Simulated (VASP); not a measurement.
# SrO (Fm-3m) in VASP: notebook, part 2 of 2

VASP 6.6.1.

### Step 3. Relaxation of cell and atoms, PBE

This run uses another cell than the first one, of 17.25 Å³/atom, 0.984 times its volume.

INCAR

```
  PREC = Accurate
  ENCUT = 600
  EDIFF = 1E-6
  ISMEAR = 0
  SIGMA = 0.02
  LREAL = False
  LASPH = True
  NELM = 60
  ALGO = Normal
  ISIF = 3
  LWAVE = False
  LCHARG = False
  GGA = PE
  IBRION = 2
  NSW = 100
  EDIFFG = -0.005
```

KPOINTS

```
Automatic mesh
0
Gamma
  8 8 8
```

POSCAR

```
SrO
1.0
    0.0000000000      2.5837846888      2.5837846888
    2.5837846888      0.0000000000      2.5837846888
    2.5837846888      2.5837846888      0.0000000000
Sr O
1 1
Direct
    0.5000000000      0.5000000000      0.5000000000
    0.0000000000      0.0000000000      0.0000000000
```

Potentials or basis: VASP PAW PBE potentials, release 64 (Sr_sv, O).

On the command line:

```bash
$ cat potpaw_PBE.64/Sr_sv/POTCAR potpaw_PBE.64/O/POTCAR > POTCAR
$ mpirun -np 1 vasp_std > vasp.out
```

OUTCAR:

```text
PREC = Accurate
   ENCUT = 600
   EDIFF = 1E-6
   ISMEAR = 0
   LREAL = False
   LASPH = True
   NELM = 60
   ISIF = 3
   GGA = PE
   IBRION = 2
   NSW = 100
   EDIFFG = -0.005

 ion  position               nearest neighbor table
   1  0.500  0.500  0.500-   2 2.58   2 2.58   2 2.58   2 2.58   2 2.58   2 2.58
   2  0.000  0.000  0.000-   1 2.58   1 2.58   1 2.58   1 2.58   1 2.58   1 2.58

  LATTYP: Found a face centered cubic cell.
 ALAT       =     5.1675693776

  Lattice vectors:

 A1 = (   0.0000000000,   2.5837846888,   2.5837846888)
 A2 = (   2.5837846888,   0.0000000000,   2.5837846888)
 A3 = (   2.5837846888,   2.5837846888,   0.0000000000)

Analysis of symmetry for initial positions (statically):
=====================================================================
 Subroutine PRICEL returns:
 Original cell was already a primitive cell.

 Routine SETGRP: Setting up the symmetry group for a
 face centered cubic supercell.

 Subroutine GETGRP returns: Found 48 space group operations
 (whereof 48 operations were pure point group operations)
 out of a pool of 48 trial point group operations.

The static configuration has the point symmetry O_h .

Analysis of symmetry for dynamics (positions and initial velocities):
=====================================================================
 Subroutine PRICEL returns:
 Original cell was already a primitive cell.

 Routine SETGRP: Setting up the symmetry group for a
 face centered cubic supercell.

 Subroutine GETGRP returns: Found 48 space group operations
 (whereof 48 operations were pure point group operations)
 out of a pool of 48 trial point group operations.

The dynamic configuration has the point symmetry O_h .

 Subroutine INISYM returns: Found 48 space group operations
 (whereof 48 operations are pure point group operations),
 and found     1 'primitive' translations

----------------------------------------------------------------------------------------

                                     Primitive cell

  volume of cell :      34.4984

  direct lattice vectors                    reciprocal lattice vectors
     0.000000000  2.583784689  2.583784689    -0.193514577  0.193514577  0.193514577
     2.583784689  0.000000000  2.583784689     0.193514577 -0.193514577  0.193514577
     2.583784689  2.583784689  0.000000000     0.193514577  0.193514577 -0.193514577

  length of vectors
     3.654023349  3.654023349  3.654023349     0.335177079  0.335177079  0.335177079

  position of ions in fractional coordinates (direct lattice)
     0.500000000  0.500000000  0.500000000
     0.000000000  0.000000000  0.000000000

  ion indices of the primitive-cell ions
   primitive index   ion index
                 1           1
                 2           2

----------------------------------------------------------------------------------------

 KPOINTS: Automatic mesh

Automatic generation of k-mesh.
 Grid dimensions read from file:
 generate k-points for:    8    8    8

 Generating k-lattice:

  Cartesian coordinates                     Fractional coordinates (reciprocal lattice)
    -0.024189322  0.024189322  0.024189322     0.125000000  0.000000000  0.000000000
[... 47 lines left out ...]
   NGX,Y,Z   is equivalent  to a cutoff of  13.65, 13.65, 13.65 a.u.
   NGXF,Y,Z  is equivalent  to a cutoff of  27.30, 27.30, 27.30 a.u.
 SYSTEM =  unknown system
   PREC   = accura    normal or accurate (medium, high low for compatibility)
   ISTART =      0    job   : 0-new  1-cont  2-samecut
   ICHARG =      2    charge: 1-file 2-atom 10-const
   ISPIN  =      1    spin polarized calculation?
   LNONCOLLINEAR =      F non collinear calculations
   LSORBIT =      F    spin-orbit coupling
   LASPH  =      T    aspherical Exc in radial PAW
   ENCUT  =  600.0 eV  44.10 Ry    6.64 a.u.   7.30  7.30  7.30*2*pi/ulx,y,z
   NELM   =     60;   NELMIN=  2; NELMDL= -5     # of ELM steps
   EDIFF  = 0.1E-05   stopping-criterion for ELM
   LREAL  =      F    real-space projection
   EDIFFG = -.5E-02   stopping-criterion for IOM
   NSW    =    100    number of steps for IOM
   IBRION =      2    ionic relax: 0-MD 1-quasi-New 2-CG
   NFREE  =      1    steps in history (QN), initial steepest desc. (CG)
   ISIF   =      3    stress and relaxation
   ISYM   =      2    0-nonsym 1-usesym 2-fastsym
   POTIM  = 0.5000    time-step for ionic-motion
   TEBEG  =    0.0;   TEEND  =   0.0 temperature during run
   PSTRESS=    0.0 pullay stress
   NELECT =      16.0000    total number of electrons
   NUPDOWN=      -1.0000    fix difference up-down
   EMIN   =  10.00;   EMAX   =-10.00  energy-range for DOS
   EFERMI =   0.00;   METHOD = LEGACY
   ISMEAR =     0;   SIGMA  =   0.02  broadening in eV -4-tet -1-fermi 0-gaus
   EFERMI_NEDOS =   21; number of points for ismear=-14 and -15
   IALGO  =     38    algorithm
   IMIX   =      4    mixing-type and parameters
     AMIX     =   0.40;   BMIX     =  1.00
     AMIX_MAG =   1.60;   BMIX_MAG =  1.00
  volume/ion in A,a.u.               =      17.25       116.40
  Fermi-wavevector in a.u.,A,eV,Ry     =   1.267210  2.394679 21.848515  1.605821
  Thomas-Fermi vector in A             =   2.400370
   LORBIT       =      0    0 simple, 1 ext, 2 COOP (PROOUT), +10 PAW based schemes
   GGA     = PE    functional components
   LHFCALC =     F    Hartree Fock is set to
   AEXX    =    0.0000 exact exchange contribution
   IVDW    =     0    specifies the selected vdW correction
   LEPSILON=     F    determine dielectric tensor
   LRPA    =     F    only Hartree local field effects (RPA)
 conjugate gradient relaxation of ions
 non-spin polarized calculation
 Gauss-broadening in eV      SIGMA  =   0.02
  energy-cutoff  :      600.00
  volume of cell :       34.50
 maximum number of plane-waves:      1174
 NGX is ok and might be reduce to    30
   NGX = 15   NGY = 15   NGZ = 15

--------------------------------------- Ionic step        1  -------------------------------------------

 number of electron      15.9999998 magnetization

 Free energy of the ion-electron system (eV)
  ---------------------------------------------------
  ext. energy  EPLUGINS =         0.00000000
  ---------------------------------------------------
  free energy    TOTEN  =       -12.05178684 eV

  energy without entropy =      -12.05178684  energy(sigma->0) =      -12.05178684

------------------------ aborting loop because EDIFF is reached ----------------------------------------

  FORCE on cell =-STRESS in cart. coord.  units (eV):
  Direction    XX          YY          ZZ          XY          YZ          ZX
  --------------------------------------------------------------------------------------
  -------------------------------------------------------------------------------------
  Total        0.3977960      0.3977960      0.3977960      0.0000000      0.0000000      0.0000000
  in kB       18.4744700     18.4744700     18.4744700      0.0000000      0.0000000      0.0000000
  external PRESSURE =      18.4744700 kB  Pullay stress =       0.0000000 kB
[... 59 lines left out ...]
--------------------------------------- Ionic step        3  -------------------------------------------

 number of electron      16.0000001 magnetization

 Free energy of the ion-electron system (eV)
  ---------------------------------------------------
  ext. energy  EPLUGINS =         0.00000000
  ---------------------------------------------------
  free energy    TOTEN  =       -12.05590677 eV

  energy without entropy =      -12.05590677  energy(sigma->0) =      -12.05590677

 E-fermi :   1.6517     XC(G=0):  -9.8582

 val. band max:        1.4970512828   @ k =   0.0000   0.0000   0.0000
 cond. band min:       4.7804118263   @ k =   0.5000   0.5000   0.0000
 fundamental gap:      3.2833605435
 Fermi energy:         1.6517497764

 k-point     1 :       0.0000    0.0000    0.0000
  band No.  band energies     occupation
      1     -31.0195      2.00000
      2     -13.5481      2.00000
      3     -12.6923      2.00000
      4     -12.6923      2.00000
      5     -12.6923      2.00000
      6       1.4971      2.00000
      7       1.4971      2.00000
      8       1.4971      2.00000
      9       5.2300      0.00000
     10       7.6279      0.00000
     11       7.6279      0.00000
     12       7.6279      0.00000
[... 331 lines left out ...]
 k-point    24 :      -0.3750    0.2500    0.1250
  band No.  band energies     occupation
      1     -30.8840      2.00000
      2     -14.7151      2.00000
      3     -13.0373      2.00000
      4     -12.8950      2.00000
      5     -11.8456      2.00000
      6      -0.0353      2.00000
      7       0.6665      2.00000
      8       0.7278      2.00000
      9       7.7338      0.00000
     10       8.0868      0.00000
     11      10.5072      0.00000
     12      10.7646      0.00000

 [... further k-points ...]
[... 5 lines left out ...]
  --------------------------------------------------------------------------------------
  -------------------------------------------------------------------------------------
  Total        0.0008064      0.0008064      0.0008064     -0.0000000     -0.0000000      0.0000000
  in kB        0.0366749      0.0366749      0.0366749     -0.0000000     -0.0000000      0.0000000
  external PRESSURE =       0.0366749 kB  Pullay stress =       0.0000000 kB
[... 17 lines left out ...]
  FREE ENERGIE OF THE ION-ELECTRON SYSTEM (eV)
  ---------------------------------------------------
  free  energy   TOTEN  =       -12.0559067682 eV

  energy  without entropy=      -12.0559067682  energy(sigma->0) =      -12.05590677

 reached required accuracy - stopping structural energy minimisation
```

OSZICAR:

```text
N       E                     dE             d eps       ncg     rms          rms(c)
DAV:   1     0.727737528975E+02    0.72774E+02   -0.89011E+03   696   0.141E+03
[... 26 lines left out ...]
DAV:   2    -0.120571737459E+02    0.53761E-02   -0.25170E-02   768   0.135E+00    0.227E-01
DAV:   3    -0.120560070061E+02    0.11667E-02   -0.26315E-03   864   0.558E-01    0.188E-01
DAV:   4    -0.120558077334E+02    0.19927E-03   -0.17109E-03  1060   0.308E-01    0.159E-01
DAV:   5    -0.120558847576E+02   -0.77024E-04   -0.62601E-05   824   0.866E-02    0.401E-02
DAV:   6    -0.120559038125E+02   -0.19055E-04   -0.10501E-04  1128   0.712E-02    0.175E-02
DAV:   7    -0.120559066671E+02   -0.28546E-05   -0.19374E-06   812   0.136E-02    0.382E-03
DAV:   8    -0.120559067682E+02   -0.10111E-06   -0.24101E-07   376   0.533E-03
   3 F= -.12055907E+02 E0= -.12055907E+02  d E =-.411992E-02
```

CONTCAR:

```text
SrO
   1.00000000000000
     0.0000000000000000    2.6018511829867936    2.6018511829867936
     2.6018511829867936    0.0000000000000000    2.6018511829867936
     2.6018511829867936    2.6018511829867936    0.0000000000000000
  Sr              O
     1     1
Direct
     0.5000000000000000    0.5000000000000000    0.5000000000000000
     0.0000000000000000    0.0000000000000000    0.0000000000000000

  0.00000000E+00  0.00000000E+00  0.00000000E+00
  0.00000000E+00  0.00000000E+00  0.00000000E+00
```

It took 63 s on 1 thread of Intel Xeon 8259CL, shared host; peak memory 0.18 GiB.

Results:

```yaml
Free_energy: -12.0559 eV
Relaxed_volume: 17.61 Å³/atom
Relaxed_cell: a = 3.680 Å, b = 3.680 Å, c = 3.680 Å, α = 60.00°, β = 60.00°, γ = 60.00°
Space_group_after_relaxing_to_0.05_Å: Fm-3m (No. 225)
Energy_gained_by_relaxing: 2.1 meV/atom
Ionic_steps: 3
Pressure_after_relaxing: 0.0 GPa
Band_gap_on_the_k_mesh: 3.28 eV, indirect (least direct gap 3.39 eV)
```

Step by step:
| step | energy change (eV) | largest force (eV/Å) | pressure (GPa) | volume (Å³) |
| --- | --- | --- | --- | --- |
| 1 | 0.0000 | 0.0000 | 1.85 | 34.50 |
| 2 | -0.0036 | 0.0000 | -0.64 | 35.50 |
| 3 | -0.0041 | 0.0000 | 0.00 | 35.23 |

Final structure:
```xyz
2
Lattice="0.0000 2.6019 2.6019 2.6019 0.0000 2.6019 2.6019 2.6019 0.0000" Properties=species:S:1:pos:R:3 pbc="T T T"
Sr    2.6019    2.6019    2.6019
O     0.0000    0.0000    0.0000
```

Levels at points of the mesh, in eV from the valence-band top:
```tsv
k point	band 6	band 7	band 8	band 9	band 10	band 11
(0.00, 0.00, 0.00)	0.00	0.00	0.00	3.73	6.13	6.13
(0.50, 0.00, 0.00)	-2.10	-1.07	-1.07	6.40	8.17	8.64
(0.50, 0.50, 0.00)	-0.49	-0.11	-0.11	3.28	7.54	9.94
```
